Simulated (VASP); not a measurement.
# MoS2 in VASP: single point with PBE+D3(BJ)

Aim: the single point of MoS2 with PBE+D3(BJ).

Program: VASP 6.6.1. These are calculated values, not measurements. Logs are shortened: lines on timing, memory, paths and dates and some standing lists are left out, and cuts for length are marked.

**1. The cell of the first run**

The cell holds a slab with vacuum, 6 atoms: a = 3.135 Å, b = 3.135 Å, c = 23.938 Å, α = 90.00°, β = 90.00°, γ = 120.00°.

**2. Single point, PBE+D3(BJ)**

File INCAR:

```
SYSTEM = MoS2
PREC = Accurate
ENCUT = 400
EDIFF = 1E-6
ISMEAR = 0
SIGMA = 0.1
LREAL = .FALSE.
LASPH = .TRUE.
NELM = 120
ALGO = Normal
ISIF = 2
LWAVE = .FALSE.
LCHARG = .FALSE.
LDIPOL = .TRUE.
IDIPOL = 3
DIPOL = 0.5 0.5 0.421
GGA = PE
IVDW = 12
NBANDS = 35
GGA_COMPAT = .FALSE.
NELMDL = -8
```

File KPOINTS:

```
regular mesh
0
G
  12 12 1
  0 0 0
```

File POSCAR:

```
MoS2
1.0
    3.1348192572      0.0000000000      0.0000000000
   -1.5674096286      2.7148331130      0.0000000000
    0.0000000000      0.0000000000     23.9379458648
Mo S
2 4
Direct
    0.0000000000      0.0000000000      0.2552218349
    1.0000000000      1.0000000000      0.5877053728
    0.3333333333      0.6666666667      0.3224576150
    0.6666666667      0.3333333333      0.1879860547
    0.6666666667      0.3333333333      0.6549411530
    0.3333333333      0.6666666667      0.5204695926
```

Potentials or basis: VASP PAW PBE potentials, release 64 (Mo_sv, S).

On the command line:

```
$ cat potpaw_PBE.64/Mo_sv/POTCAR potpaw_PBE.64/S/POTCAR > POTCAR
$ mpirun -np 1 vasp_std > vasp.out
```

OUTCAR:

```text
SYSTEM = MoS2
   PREC = Accurate
   ENCUT = 400
   EDIFF = 1E-6
   ISMEAR = 0
   LREAL = .FALSE.
   LASPH = .TRUE.
   NELM = 120
   ISIF = 2
   GGA = PE
   IVDW = 12
   NELMDL = -8
 IVDW          = 12

 ion  position               nearest neighbor table
   1  0.000  0.000  0.255-   3 2.42   3 2.42   3 2.42   4 2.42   4 2.42   4 2.42
   2  0.000  0.000  0.588-   5 2.42   6 2.42   6 2.42   5 2.42   5 2.42   6 2.42
   3  0.333  0.667  0.322-   1 2.42   1 2.42   1 2.42
   4  0.667  0.333  0.188-   1 2.42   1 2.42   1 2.42
   5  0.667  0.333  0.655-   2 2.42   2 2.42   2 2.42
   6  0.333  0.667  0.520-   2 2.42   2 2.42   2 2.42

  LATTYP: Found a hexagonal cell.
 ALAT       =     3.1348192572
 C/A-ratio  =     7.6361486583

  Lattice vectors:

 A1 = (   3.1348192572,   0.0000000000,   0.0000000000)
 A2 = (  -1.5674096286,   2.7148331130,   0.0000000000)
 A3 = (   0.0000000000,   0.0000000000,  23.9379458648)

Analysis of symmetry for initial positions (statically):
=====================================================================
 Subroutine PRICEL returns:
 Original cell was already a primitive cell.

 Routine SETGRP: Setting up the symmetry group for a
 hexagonal supercell.

 Subroutine GETGRP returns: Found 12 space group operations
 (whereof  6 operations were pure point group operations)
 out of a pool of 24 trial point group operations.

The static configuration has the point symmetry C_3v.
 The point group associated with its full space group is D_3h.

Analysis of symmetry for dynamics (positions and initial velocities):
=====================================================================
 Subroutine PRICEL returns:
 Original cell was already a primitive cell.

 Routine SETGRP: Setting up the symmetry group for a
 hexagonal supercell.

 Subroutine GETGRP returns: Found 12 space group operations
 (whereof  6 operations were pure point group operations)
 out of a pool of 24 trial point group operations.

The dynamic configuration has the point symmetry C_3v.
 The point group associated with its full space group is D_3h.

 Subroutine INISYM returns: Found 12 space group operations
 (whereof  6 operations are pure point group operations),
 and found     1 'primitive' translations

----------------------------------------------------------------------------------------

                                     Primitive cell

  volume of cell :     203.7242

  direct lattice vectors                    reciprocal lattice vectors
     3.134819257  0.000000000  0.000000000     0.318997658  0.184173383  0.000000000
    -1.567409629  2.714833113  0.000000000     0.000000000  0.368346767  0.000000000
     0.000000000  0.000000000 23.937945865     0.000000000  0.000000000  0.041774679

  length of vectors
     3.134819257  3.134819257 23.937945865     0.368346767  0.368346767  0.041774679

  position of ions in fractional coordinates (direct lattice)
     0.000000000  0.000000000  0.255221835
     0.000000000  0.000000000  0.587705373
     0.333333333  0.666666667  0.322457615
     0.666666667  0.333333333  0.187986055
     0.666666667  0.333333333  0.654941153
     0.333333333  0.666666667  0.520469593

  ion indices of the primitive-cell ions
   primitive index   ion index
                 1           1
                 2           2
                 3           3
                 4           4
                 5           5
                 6           6

----------------------------------------------------------------------------------------

 KPOINTS: regular mesh

Automatic generation of k-mesh.
 Grid dimensions read from file:
 generate k-points for:   12   12    1

 Generating k-lattice:

  Cartesian coordinates                     Fractional coordinates (reciprocal lattice)
     0.026583138  0.015347782  0.000000000     0.083333333  0.000000000  0.000000000
     0.000000000  0.030695564  0.000000000     0.000000000  0.083333333  0.000000000
     0.000000000  0.000000000  0.041774679     0.000000000  0.000000000  1.000000000

  Length of vectors
     0.030695564  0.030695564  0.041774679

  Shift w.r.t. Gamma in fractional coordinates (k-lattice)
     0.000000000  0.000000000  0.000000000

 Subroutine IBZKPT returns following result:
 ===========================================

 Found     19 irreducible k-points:

 Following reciprocal coordinates:
            Coordinates               Weight
  0.000000  0.000000  0.000000      1.000000
  0.083333 -0.000000  0.000000      6.000000
  0.166667 -0.000000  0.000000      6.000000
  0.250000 -0.000000  0.000000      6.000000
  0.333333 -0.000000  0.000000      6.000000
  0.416667  0.000000  0.000000      6.000000
[... 11 lines left out ...]
  0.333333  0.250000  0.000000     12.000000
  0.333333  0.333333  0.000000      2.000000
   k-points           NKPTS =     19   k-points in BZ     NKDIM =     19   number of bands    NBANDS=     35
   number of dos      NEDOS =    301   number of ions     NIONS =      6
   total plane-waves  NPLWV =  64000
   dimension x,y,z NGX =    20 NGY =   20 NGZ =  160
   dimension x,y,z NGXF=    40 NGYF=   40 NGZF=  320
   ions per type =               2   4
   NGX,Y,Z   is equivalent  to a cutoff of  10.61, 10.61, 11.11 a.u.
   NGXF,Y,Z  is equivalent  to a cutoff of  21.21, 21.21, 22.22 a.u.
 SYSTEM =  MoS2
   PREC   = accura    normal or accurate (medium, high low for compatibility)
   ISTART =      0    job   : 0-new  1-cont  2-samecut
   ICHARG =      2    charge: 1-file 2-atom 10-const
   ISPIN  =      1    spin polarized calculation?
   LNONCOLLINEAR =      F non collinear calculations
   LSORBIT =      F    spin-orbit coupling
   LASPH  =      T    aspherical Exc in radial PAW
   ENCUT  =  400.0 eV  29.40 Ry    5.42 a.u.   5.11  5.11 39.04*2*pi/ulx,y,z
   NELM   =    120;   NELMIN=  2; NELMDL= -8     # of ELM steps
   EDIFF  = 0.1E-05   stopping-criterion for ELM
   LREAL  =      F    real-space projection
   EDIFFG = 0.1E-04   stopping-criterion for IOM
   NSW    =      0    number of steps for IOM
   IBRION =     -1    ionic relax: 0-MD 1-quasi-New 2-CG
   NFREE  =      0    steps in history (QN), initial steepest desc. (CG)
   ISIF   =      2    stress and relaxation
   ISYM   =      2    0-nonsym 1-usesym 2-fastsym
   POTIM  = 0.5000    time-step for ionic-motion
   TEBEG  =    0.0;   TEEND  =   0.0 temperature during run
   PSTRESS=    0.0 pullay stress
   NELECT =      52.0000    total number of electrons
   NUPDOWN=      -1.0000    fix difference up-down
   EMIN   =  10.00;   EMAX   =-10.00  energy-range for DOS
   EFERMI =   0.00;   METHOD = LEGACY
   ISMEAR =     0;   SIGMA  =   0.10  broadening in eV -4-tet -1-fermi 0-gaus
   EFERMI_NEDOS =   21; number of points for ismear=-14 and -15
   IALGO  =     38    algorithm
   IMIX   =      4    mixing-type and parameters
     AMIX     =   0.40;   BMIX     =  1.00
     AMIX_MAG =   1.60;   BMIX_MAG =  1.00
  volume/ion in A,a.u.               =      33.95       229.13
  Fermi-wavevector in a.u.,A,eV,Ry     =   1.038473  1.962429 14.672872  1.078426
  Thomas-Fermi vector in A             =   2.172959
   LORBIT       =      0    0 simple, 1 ext, 2 COOP (PROOUT), +10 PAW based schemes
   GGA     = PE    functional components
   LHFCALC =     F    Hartree Fock is set to
   AEXX    =    0.0000 exact exchange contribution
   IVDW    =    12    specifies the selected vdW correction
   LEPSILON=     F    determine dielectric tensor
   LRPA    =     F    only Hartree local field effects (RPA)
 non-spin polarized calculation
 Gauss-broadening in eV      SIGMA  =   0.10
  energy-cutoff  :      400.00
  volume of cell :      203.72
 maximum number of plane-waves:      3727
   NGX = 11   NGY = 11   NGZ = 79

 dipolmoment           0.000000      0.000000      0.000110 electrons x Angstroem

 number of electron      52.0000001 magnetization

 dipolmoment           0.000000      0.000000     -0.000013 electrons x Angstroem

 Free energy of the ion-electron system (eV)
  ---------------------------------------------------
  ext. energy  EPLUGINS =         0.00000000
  ---------------------------------------------------
  free energy    TOTEN  =       -41.99102338 eV

  energy without entropy =      -41.97150615  energy(sigma->0) =      -41.98126477

 E-fermi :   1.6535     XC(G=0):  -6.3052

 val. band max:        1.6425679455   @ k =   0.2500   0.2500   0.0000
 cond. band min:       1.6648133845   @ k =   0.1667   0.1667   0.0000
 fundamental gap:      0.0222454390
 Fermi energy:         1.6535362001

 k-point     1 :       0.0000    0.0000    0.0000
  band No.  band energies     occupation
      1     -60.1079      2.00000
      2     -60.1078      2.00000
      3     -34.1900      2.00000
      4     -34.1899      2.00000
      5     -34.0534      2.00000
      6     -34.0534      2.00000
[... 27 lines left out ...]
     34       4.8959      0.00000
     35       6.1283      0.00000

 k-point     2 :       0.0833   -0.0000    0.0000
  band No.  band energies     occupation
      1     -60.1048      2.00000
      2     -60.1047      2.00000
      3     -34.1843      2.00000
      4     -34.1842      2.00000
      5     -34.0822      2.00000
      6     -34.0821      2.00000
[... 27 lines left out ...]
     34       4.8403      0.00000
     35       6.2855      0.00000

 k-point     3 :       0.1667   -0.0000    0.0000
  band No.  band energies     occupation
      1     -60.0966      2.00000
      2     -60.0965      2.00000
      3     -34.1694      2.00000
      4     -34.1692      2.00000
      5     -34.1608      2.00000
      6     -34.1607      2.00000
[... 27 lines left out ...]
     34       4.7821      0.00000
     35       6.7192      0.00000

 k-point     4 :       0.2500   -0.0000    0.0000
  band No.  band energies     occupation
      1     -60.0853      2.00000
      2     -60.0852      2.00000
      3     -34.2680      2.00000
      4     -34.2678      2.00000
      5     -34.1473      2.00000
      6     -34.1470      2.00000
[... 27 lines left out ...]
     34       4.8413      0.00000
     35       7.3781      0.00000

 k-point     5 :       0.3333   -0.0000    0.0000
  band No.  band energies     occupation
      1     -60.0739      2.00000
      2     -60.0738      2.00000
      3     -34.3727      2.00000
      4     -34.3726      2.00000
      5     -34.1272      2.00000
      6     -34.1271      2.00000
[... 448 lines left out ...]
 k-point    17 :       0.2500    0.2500    0.0000
  band No.  band energies     occupation
      1     -60.0626      2.00000
      2     -60.0625      2.00000
      3     -34.3961      2.00000
      4     -34.3960      2.00000
      5     -34.2345      2.00000
      6     -34.2344      2.00000
[... 27 lines left out ...]
     34       5.8064      0.00000
     35       8.5013      0.00000

 k-point    18 :       0.3333    0.2500    0.0000
  band No.  band energies     occupation
      1     -60.0584      2.00000
      2     -60.0583      2.00000
      3     -34.3996      2.00000
      4     -34.3995      2.00000
      5     -34.2783      2.00000
      6     -34.2782      2.00000
[... 27 lines left out ...]
     34       5.5967      0.00000
     35       8.2795      0.00000

 k-point    19 :       0.3333    0.3333    0.0000
  band No.  band energies     occupation
      1     -60.0569      2.00000
      2     -60.0568      2.00000
      3     -34.3478      2.00000
      4     -34.3478      2.00000
      5     -34.3477      2.00000
      6     -34.3477      2.00000
[... 27 lines left out ...]
     34       4.9831      0.00000
     35       8.1444      0.00000

------------------------ aborting loop because EDIFF is reached ----------------------------------------

 vacuum level on the upper side and lower side of the slab       (xc-potential included)        -0.227        -0.228

 Edisp (eV)   -2.02311

 E8    (eV) :    -0.8541

  FORCE on cell =-STRESS in cart. coord.  units (eV):
  Direction    XX          YY          ZZ          XY          YZ          ZX
  --------------------------------------------------------------------------------------
  -------------------------------------------------------------------------------------
  Total      -0.34690    -0.34690    -0.75648     0.00000     0.00000     0.00000
  in kB      -2.72817    -2.72817    -5.94929     0.00000     0.00000     0.00000
  external pressure =       -3.80 kB  Pullay stress =        0.00 kB

 VOLUME and BASIS-vectors are now :
 -----------------------------------------------------------------------------
  energy-cutoff  :      400.00
  volume of cell :      203.72
      direct lattice vectors                 reciprocal lattice vectors
     3.134819257  0.000000000  0.000000000     0.318997658  0.184173383  0.000000000
    -1.567409629  2.714833113  0.000000000     0.000000000  0.368346767  0.000000000
     0.000000000  0.000000000 23.937945865     0.000000000  0.000000000  0.041774679

 POSITION                                       TOTAL-FORCE (eV/Angst)
 -----------------------------------------------------------------------------------
      0.00000      0.00000      6.10949        -0.000000      0.000000      0.018683
      0.00000      0.00000     14.06846        -0.000000      0.000000     -0.018683
     -0.00000      1.80989      7.71897         0.000000     -0.000000      0.029272
      1.56741      0.90494      4.50000        -0.000000     -0.000000      0.017537
      1.56741      0.90494     15.67795        -0.000000     -0.000000     -0.017537
     -0.00000      1.80989     12.45897         0.000000     -0.000000     -0.029272
 -----------------------------------------------------------------------------------
    total drift:                                0.000000     -0.000000     -0.000564

  FREE ENERGIE OF THE ION-ELECTRON SYSTEM (eV)
  ---------------------------------------------------
  free  energy   TOTEN  =       -44.0141335639 eV

  energy  without entropy=      -43.9946163322  energy(sigma->0) =      -44.00437495

 vacuum level on the upper side and lower side of the slab         6.589         6.592
```

Wall time 3.5 min (1 thread of Intel Xeon 8481C, shared host); peak memory 0.28 GiB.

Results:

```yaml
Free_energy: -44.0141 eV
Largest_force: 0.029 eV/Å
Band_gap_on_the_k_mesh: zero (bands 26 and 27 overlap by 0.46 eV)
Dispersion_energy_per_atom: -0.337 eV
```

Forces in eV/Å, atoms in the order of the input:
```
Mo   0.000  0.000  0.019
Mo   0.000  0.000 -0.019
S    0.000  0.000  0.029
S    0.000  0.000  0.018
S    0.000  0.000 -0.018
S    0.000  0.000 -0.029
```

Levels at points of the mesh, in eV from the Fermi level:
| k point | band 23 | band 24 | band 25 | band 26 | band 27 | band 28 | band 29 | band 30 |
| --- | --- | --- | --- | --- | --- | --- | --- | --- |
| (0.00, 0.00, 0.00) | -0.84 | -0.84 | -0.84 | -0.84 | -0.04 | -0.04 | -0.04 | -0.04 |
| (0.50, 0.00, 0.00) | -2.26 | -2.24 | -1.47 | -1.47 | 1.30 | 1.30 | 1.88 | 1.91 |

The gap in the log of VASP goes by the Fermi energy; the results here count the filled bands.